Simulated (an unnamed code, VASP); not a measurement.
**One calculation of SrCo3, two programs**

```
CELL_PARAMETERS angstrom
4.08819 0.00000 0.00000
0.00000 4.08819 0.00000
0.00000 0.00000 4.08819
ATOMIC_POSITIONS crystal
Sr 0.00000 0.00000 0.00000
Co 0.00000 0.50000 0.50000
Co 0.50000 0.50000 0.00000
Co 0.50000 0.00000 0.50000
```

Alike in both runs: task single point; functional PBEsol; k mesh 8 × 8 × 8; occupations gaussian, width 0.05 eV; collinear spin.

|  | VASP | unnamed code |
| --- | --- | --- |
| version | VASP 6.6.1 | unnamed code |
| potentials or method | VASP PAW PBE potentials, release 64 (Sr_sv, Co) | scalar-relativistic, plane waves, PAW |
| plane-wave cutoff (eV) | 520 | 420 |
| valence electrons in the cell | 37 | 61 |

The unnamed code gave:

* gap on the k mesh at the Fermi level (eV): none
* pressure (GPa): -9.3
* net moment per atom (μB): 1.05
* size of the moment on the site where the two differ most (μB): 1.53

Which values does VASP return?

gap on the k mesh at the Fermi level (eV): none; pressure (GPa): -8.9; net moment per atom (μB): 1.05; size of the moment on the site where the two differ most (μB): 1.52.

VASP's potentials were made for PBE, not for PBEsol. Site moments also hang on the region over which each program counts them. A gap of «none» marks a metal or a gap that the smearing closes. The functional is the same, so the differences come from potentials, cutoffs and numerics. VASP's potentials hold 37 valence electrons a cell and the unnamed code's 61, so a difference there can come from the potentials and not from the codes.
